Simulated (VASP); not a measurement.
# Zr4CoS8 in VASP: single point with PBE

Aim: the single point of Zr4CoS8 with PBE.

Program: VASP 6.6.1. These are calculated values, not measurements. Logs are shortened: lines on timing, memory, paths and dates and some standing lists are left out, and cuts for length are marked.

## 1. The cell of the first run

The cell holds a slab with vacuum, 13 atoms: a = 7.360 Å, b = 7.360 Å, c = 15.900 Å, α = 90.00°, β = 90.00°, γ = 120.00°.

## 2. Single point, PBE, collinear spin, ferromagnetic start

INCAR

```
PREC = Accurate
ENCUT = 520
EDIFF = 1E-6
ISMEAR = 0
SIGMA = 0.02
LREAL = False
LASPH = True
NELM = 150
ALGO = Normal
ISIF = 2
LWAVE = False
LCHARG = False
ISPIN = 2
MAGMOM = 0 0 0 0 0 0 0 0 0 0 0 0 1
LORBIT = 11
LMAXMIX = 4
GGA = PE
NBANDS = 68
```

KPOINTS

```
Automatic mesh
0
Gamma
  2 2 1
```

POSCAR

```
Zr4CoS8
1.0
    7.3600000000      0.0000000000      0.0000000000
   -3.6800000000      6.3739470000      0.0000000000
    0.0000000000      0.0000000000     15.9000000000
Zr S Co
4 8 1
Direct
    0.0120237672      0.0242468357      0.1635887710
    0.0085707056      0.5229792005      0.1615082092
    0.5124315740      0.0262385849      0.1619296216
    0.5127094491      0.5232402970      0.1619207946
    0.3413283468      0.1889925631      0.2594854753
    0.1774132788      0.3540913028      0.0727263534
    0.3453769057      0.6916375420      0.2530944093
    0.1774435718      0.8602059116      0.0724029297
    0.8478629571      0.1902259477      0.2589161654
    0.6788029503      0.3579587427      0.0666716398
    0.8476975735      0.6947254004      0.2592191410
    0.6822545927      0.8594927936      0.0728012179
    0.6780088274      0.3573344781      0.2785027719
```

Potentials or basis: VASP PAW PBE potentials, release 64 (Zr_sv, S, Co).

On the command line:

```console
> cat potpaw_PBE.64/Zr_sv/POTCAR potpaw_PBE.64/S/POTCAR potpaw_PBE.64/Co/POTCAR > POTCAR
> mpirun -np 1 vasp_std > vasp.out
```

OUTCAR:

```text
PREC = Accurate
   ENCUT = 520
   EDIFF = 1E-6
   ISMEAR = 0
   LREAL = False
   LASPH = True
   NELM = 150
   ISIF = 2
   ISPIN = 2
   LORBIT = 11
   GGA = PE

 ion  position               nearest neighbor table
   1  0.012  0.024  0.164-  12 2.55   6 2.55   8 2.55  11 2.59   9 2.59   5 2.59   3 3.68   2 3.68
                             4 3.68   4 3.68   2 3.68   3 3.68
   2  0.009  0.523  0.162-   6 2.57   8 2.57  10 2.59   7 2.59   9 2.63  11 2.63  13 2.81   4 3.65
                             3 3.65   1 3.68   1 3.68   3 3.71   4 3.71
   3  0.512  0.026  0.162-   8 2.57  12 2.57   7 2.58  10 2.60   5 2.63   9 2.64  13 2.81   2 3.65
                             4 3.66   1 3.68   1 3.68   4 3.70   2 3.71
   4  0.513  0.523  0.162-   6 2.56  12 2.57   7 2.58  10 2.60   5 2.64  11 2.64  13 2.81   2 3.65
                             3 3.66   1 3.68   1 3.68   3 3.70   2 3.71
   5  0.341  0.189  0.259-  13 2.17   1 2.59   3 2.63   4 2.64
   6  0.177  0.354  0.073-   1 2.55   4 2.56   2 2.57
   7  0.345  0.692  0.253-   3 2.58   4 2.58   2 2.59
   8  0.177  0.860  0.072-   1 2.55   3 2.57   2 2.57
   9  0.848  0.190  0.259-  13 2.17   1 2.59   2 2.63   3 2.64
  10  0.679  0.358  0.067-   2 2.59   4 2.60   3 2.60
  11  0.848  0.695  0.259-  13 2.17   1 2.59   2 2.63   4 2.64
  12  0.682  0.859  0.073-   1 2.55   4 2.57   3 2.57
  13  0.678  0.357  0.279-   5 2.17   9 2.17  11 2.17   3 2.81   4 2.81   2 2.81

  LATTYP: Found a hexagonal cell.
 ALAT       =     7.3600000000
 C/A-ratio  =     2.1603260870

  Lattice vectors:

 A1 = (   7.3600000000,   0.0000000000,   0.0000000000)
 A2 = (  -3.6800000000,   6.3739470000,   0.0000000000)
 A3 = (   0.0000000000,   0.0000000000,  15.9000000000)

Analysis of symmetry for initial positions (statically):
=====================================================================
 Subroutine PRICEL returns:
 Original cell was already a primitive cell.

 Routine SETGRP: Setting up the symmetry group for a
 hexagonal supercell.

 Subroutine GETGRP returns: Found  1 space group operations
 (whereof  1 operations were pure point group operations)
 out of a pool of 24 trial point group operations.

The static configuration has the point symmetry C_1 .

Analysis of symmetry for dynamics (positions and initial velocities):
=====================================================================
 Subroutine PRICEL returns:
 Original cell was already a primitive cell.

 Routine SETGRP: Setting up the symmetry group for a
 hexagonal supercell.

 Subroutine GETGRP returns: Found  1 space group operations
 (whereof  1 operations were pure point group operations)
 out of a pool of 24 trial point group operations.

The dynamic configuration has the point symmetry C_1 .

Analysis of structural, dynamic, and magnetic symmetry:
=====================================================================
 Subroutine PRICEL returns:
 Original cell was already a primitive cell.

 Routine SETGRP: Setting up the symmetry group for a
 hexagonal supercell.

 Subroutine GETGRP returns: Found  1 space group operations
 (whereof  1 operations were pure point group operations)
 out of a pool of 24 trial point group operations.

The overall configuration has the point symmetry C_1 .

 Subroutine INISYM returns: Found  1 space group operations
 (whereof  1 operations are pure point group operations),
 and found     1 'primitive' translations

----------------------------------------------------------------------------------------

                                     Primitive cell

  volume of cell :     745.9048

  direct lattice vectors                    reciprocal lattice vectors
     7.360000000  0.000000000  0.000000000     0.135869565  0.078444330  0.000000000
    -3.680000000  6.373947000  0.000000000     0.000000000  0.156888659  0.000000000
     0.000000000  0.000000000 15.900000000     0.000000000  0.000000000  0.062893082

  length of vectors
     7.360000000  7.360000024 15.900000000     0.156888660  0.156888659  0.062893082

  position of ions in fractional coordinates (direct lattice)
     0.012023767  0.024246836  0.163588771
     0.008570706  0.522979201  0.161508209
     0.512431574  0.026238585  0.161929622
     0.512709449  0.523240297  0.161920795
     0.341328347  0.188992563  0.259485475
     0.177413279  0.354091303  0.072726353
[... 80 lines left out ...]
   ISIF   =      2    stress and relaxation
   ISYM   =      2    0-nonsym 1-usesym 2-fastsym
   POTIM  = 0.5000    time-step for ionic-motion
   TEBEG  =    0.0;   TEEND  =   0.0 temperature during run
   PSTRESS=    0.0 pullay stress
   NELECT =     105.0000    total number of electrons
   NUPDOWN=      -1.0000    fix difference up-down
   EMIN   =  10.00;   EMAX   =-10.00  energy-range for DOS
   EFERMI =   0.00;   METHOD = LEGACY
   ISMEAR =     0;   SIGMA  =   0.02  broadening in eV -4-tet -1-fermi 0-gaus
   EFERMI_NEDOS =   21; number of points for ismear=-14 and -15
   IALGO  =     38    algorithm
   IMIX   =      4    mixing-type and parameters
     AMIX     =   0.40;   BMIX     =  1.00
     AMIX_MAG =   1.60;   BMIX_MAG =  1.00
  volume/ion in A,a.u.               =      57.38       387.20
  Fermi-wavevector in a.u.,A,eV,Ry     =   0.851615  1.609320  9.867607  0.725249
  Thomas-Fermi vector in A             =   1.967776
   LORBIT       =     11    0 simple, 1 ext, 2 COOP (PROOUT), +10 PAW based schemes
   GGA     = PE    functional components
   LHFCALC =     F    Hartree Fock is set to
   AEXX    =    0.0000 exact exchange contribution
   IVDW    =     0    specifies the selected vdW correction
   LEPSILON=     F    determine dielectric tensor
   LRPA    =     F    only Hartree local field effects (RPA)
 spin polarized calculation
 Gauss-broadening in eV      SIGMA  =   0.02
  energy-cutoff  :      520.00
  volume of cell :      745.90
 maximum number of plane-waves:     20165
 NGX is ok and might be reduce to    56
   NGX = 27   NGY = 27   NGZ = 59

 number of electron     105.0000002 magnetization      -0.0002054

 number of electron     105.0000002 magnetization       0.0000639

 Free energy of the ion-electron system (eV)
  ---------------------------------------------------
  ext. energy  EPLUGINS =         0.00000000
  ---------------------------------------------------
  free energy    TOTEN  =       -91.82566660 eV

  energy without entropy =      -91.82566660  energy(sigma->0) =      -91.82566660

 E-fermi :  -1.2939     XC(G=0):  -4.2945

 val. band max:       -1.3895306477   @ k =   0.0000   0.5000   0.0000
 cond. band min:      -1.1753218935   @ k =   0.0000   0.0000   0.0000
 fundamental gap:      0.2142087542
 Fermi energy:        -1.2938709050

 spin component 1

 k-point     1 :       0.0000    0.0000    0.0000
  band No.  band energies     occupation
      1     -50.7960      1.00000
      2     -50.7606      1.00000
      3     -50.7499      1.00000
      4     -50.7470      1.00000
      5     -28.9601      1.00000
      6     -28.9587      1.00000
[... 257 lines left out ...]
     63       1.2156      0.00000
     64       1.5160      0.00000
 Fermi energy:        -1.2938709050

 spin component 2

 k-point     1 :       0.0000    0.0000    0.0000
  band No.  band energies     occupation
      1     -50.7960      1.00000
      2     -50.7606      1.00000
      3     -50.7499      1.00000
      4     -50.7470      1.00000
      5     -28.9601      1.00000
      6     -28.9587      1.00000
[... 257 lines left out ...]
     63       1.2156      0.00000
     64       1.5160      0.00000
 [bands above 64 left out]

------------------------ aborting loop because EDIFF is reached ----------------------------------------

  FORCE on cell =-STRESS in cart. coord.  units (eV):
  Direction    XX          YY          ZZ          XY          YZ          ZX
  --------------------------------------------------------------------------------------
  -------------------------------------------------------------------------------------
  Total       -1.6708017     -1.6782039     -0.1061266      0.0263809     -0.0119424      0.0545629
  in kB       -3.5888236     -3.6047232     -0.2279563      0.0566653     -0.0256518      0.1171992
  external PRESSURE =      -2.4738344 kB  Pullay stress =       0.0000000 kB

 VOLUME and BASIS-vectors are now :
 -----------------------------------------------------------------------------
  energy-cutoff  :      520.00
  volume of cell :      745.90
      direct lattice vectors                 reciprocal lattice vectors
     7.360000000  0.000000000  0.000000000     0.135869565  0.078444330  0.000000000
    -3.680000000  6.373947000  0.000000000     0.000000000  0.156888659  0.000000000
     0.000000000  0.000000000 15.900000000     0.000000000  0.000000000  0.062893082

 POSITION                                       TOTAL-FORCE (eV/Angst)
 -----------------------------------------------------------------------------------
     -0.00073      0.15455      2.60106         0.002682      0.013384      0.060993
     -1.86148      3.33344      2.56798        -0.016598     -0.021517      0.010452
      3.67494      0.16724      2.57468         0.025389      0.067070      0.014410
      1.84802      3.33511      2.57454         0.058472     -0.020479      0.029170
      1.81668      1.20463      4.12582         0.162683      0.101993     -0.009255
      0.00271      2.25696      1.15635        -0.020575      0.001587     -0.001955
     -0.00325      4.40846      4.02420         0.002944     -0.018288     -0.008551
     -1.85957      5.48291      1.15121        -0.016861     -0.013635      0.017928
      5.54024      1.21249      4.11677        -0.182956      0.074776      0.028488
      3.67870      2.28161      1.06008        -0.008163      0.001331     -0.084125
      3.68246      4.42814      4.12158        -0.020594     -0.212762      0.012024
      1.85846      5.47836      1.15754        -0.006595     -0.001568      0.001841
      3.67515      2.27763      4.42819         0.020173      0.028108     -0.071422
 -----------------------------------------------------------------------------------
    total drift:                                0.000238     -0.000084     -0.000809

  FREE ENERGIE OF THE ION-ELECTRON SYSTEM (eV)
  ---------------------------------------------------
  free  energy   TOTEN  =       -91.8256666045 eV

  energy  without entropy=      -91.8256666045  energy(sigma->0) =      -91.82566660

 total charge

# of ion       s       p       d       tot
------------------------------------------
    1        2.158   6.008   1.499   9.665
    2        2.164   6.014   1.464   9.643
    3        2.165   6.014   1.465   9.644
    4        2.164   6.014   1.464   9.643
    5        1.332   2.408   0.000   3.740
    6        1.342   2.412   0.000   3.754
    7        1.340   2.419   0.000   3.759
    8        1.343   2.411   0.000   3.753
    9        1.332   2.409   0.000   3.741
   10        1.342   2.406   0.000   3.748
   11        1.332   2.408   0.000   3.741
   12        1.342   2.411   0.000   3.754
   13        0.408   0.455   7.516   8.379
--------------------------------------------------
tot         19.765  43.791  13.407  76.963

 magnetization (x)

# of ion       s       p       d       tot
------------------------------------------
    1       -0.000  -0.000  -0.000  -0.000
    2       -0.000  -0.000  -0.000  -0.000
    3       -0.000  -0.000  -0.000  -0.000
    4       -0.000  -0.000  -0.000  -0.000
    5       -0.000   0.000   0.000   0.000
    6        0.000   0.000   0.000   0.000
    7       -0.000  -0.000   0.000  -0.000
    8        0.000   0.000   0.000   0.000
    9       -0.000   0.000   0.000   0.000
   10        0.000   0.000   0.000   0.000
   11       -0.000   0.000   0.000   0.000
   12        0.000   0.000   0.000   0.000
   13       -0.000   0.000   0.000   0.000
--------------------------------------------------
tot         -0.000   0.000   0.000   0.000
```

It took 19 min on 1 thread of Intel Xeon Platinum 8488C (Sapphire Rapids), shared host; peak memory 1.2 GiB.

What came out:

- Free energy: -91.8257 eV
- Largest force: 0.214 eV/Å
- Net moment: 0.00 μB per cell
- Valence electrons inside the program's atomic spheres: Zr 9.66, 9.64 (each value once); S 3.74, 3.75, 3.76 (each value once); Co 8.38

Forces in eV/Å, atoms in the order of the input:
```
Zr   0.003  0.013  0.061
Zr  -0.017 -0.022  0.010
Zr   0.025  0.067  0.014
Zr   0.058 -0.020  0.029
S    0.163  0.102 -0.009
S   -0.021  0.002 -0.002
S    0.003 -0.018 -0.009
S   -0.017 -0.014  0.018
S   -0.183  0.075  0.028
S   -0.008  0.001 -0.084
S   -0.021 -0.213  0.012
S   -0.007 -0.002  0.002
Co   0.020  0.028 -0.071
```

Levels at points of the mesh, in eV from the Fermi level:
Spin up:
```tsv
k point	band 49	band 50	band 51	band 52	band 53	band 54	band 55	band 56	band 57	band 58
(0.00, 0.00, 0.00)	-0.71	-0.70	-0.64	0.12	0.12	0.48	0.67	0.68	1.24	1.25
(0.50, 0.00, 0.00)	-0.65	-0.64	-0.62	-0.46	-0.10	0.81	0.97	1.55	1.71	1.97
(0.00, 0.50, 0.00)	-0.64	-0.64	-0.62	-0.46	-0.10	0.81	0.97	1.55	1.71	1.97
(0.50, 0.50, 0.00)	-0.64	-0.64	-0.62	-0.46	-0.10	0.82	0.97	1.54	1.71	1.97
```
Spin down:
```tsv
k point	band 49	band 50	band 51	band 52	band 53	band 54	band 55	band 56	band 57	band 58
(0.00, 0.00, 0.00)	-0.71	-0.70	-0.64	0.12	0.12	0.48	0.67	0.68	1.24	1.25
(0.50, 0.00, 0.00)	-0.65	-0.64	-0.62	-0.46	-0.10	0.81	0.97	1.55	1.71	1.97
(0.00, 0.50, 0.00)	-0.64	-0.64	-0.62	-0.46	-0.10	0.81	0.97	1.55	1.71	1.97
(0.50, 0.50, 0.00)	-0.64	-0.64	-0.62	-0.46	-0.10	0.82	0.97	1.54	1.71	1.97
```

Caveat: the k points lie up to 0.49 Å⁻¹ apart; there is no dipole correction, which matters where the two faces differ; the moments typed at the start vanished in this run. With open d or f shells a metallic result of PBE can be an artefact of self-interaction; +U or a hybrid may open a gap.
